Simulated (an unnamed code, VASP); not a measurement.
Two plane-wave programs on CrC5

```
Cr C
1.0
    -2.61480    2.61480    3.29288
     2.61480   -2.61480    3.29288
     2.61480    2.61480   -3.29288
Cr C
1 5
Cartesian
  0.0000 0.0000 0.0000
  0.0000 2.6148 2.6133
  2.6148 0.0000 2.6133
  2.6148 0.0000 0.6796
  0.0000 2.6148 0.6796
  0.0000 0.0000 3.2929
```

Alike in both runs: task relaxation of cell and atoms; functional PBE; k mesh 4 × 4 × 4; occupations gaussian, width 0.2 eV; collinear spin.

|  | VASP | unnamed code |
| --- | --- | --- |
| version | VASP 6.6.1 | unnamed code |
| potentials or method | VASP PAW PBE potentials, release 64 (Cr_pv, C) | scalar-relativistic, plane waves, PAW |
| plane-wave cutoff (eV) | 600 | 420 |
| valence electrons in the cell | 32 | 34 |

VASP gave:

| Item | Value |
| --- | --- |
| gap on the k mesh at the Fermi level, each at its own relaxed structure (eV) | none |
| net moment per atom (μB) | 0.46 |
| size of the moment on the site where the two differ most (μB) | 0.49 |
| relaxed volume (Å³/atom) | 9.94 |
| relaxed length of the cell vector where the two differ most in proportion (Å) | 4.270 |

Task: Estimate the unnamed code's values.

Result: gap on the k mesh at the Fermi level, each at its own relaxed structure (eV): none; net moment per atom (μB): 0.46; size of the moment on the site where the two differ most (μB): 0.76; relaxed volume (Å³/atom): 10.04; relaxed length of the cell vector where the two differ most in proportion (Å): 4.284.

Site moments also hang on the region over which each program counts them. A gap of «none» marks a metal or a gap that the smearing closes. VASP's potentials hold 32 valence electrons a cell and the unnamed code's 34, so a difference there can come from the potentials and not from the codes.

The k mesh is coarse, so the values compare programs but aren't converged. Noted on VASP's run: the volume moved by over 15 %.

How long it took:

- unnamed code: 31 s of wall time on 1 thread of an Intel Xeon 6975P-C (Granite Rapids), started by `dft run input.yaml --threads 1 --pin off --max-ram 2560MiB --backend cpu --events-out ev --progress --plain --runs-dir out`.

Each run was timed once on a shared host, so it is rough. The unnamed code's time covers its whole relaxation, of 12 steps. The unnamed code was a development build. These times show the scale of the cost.
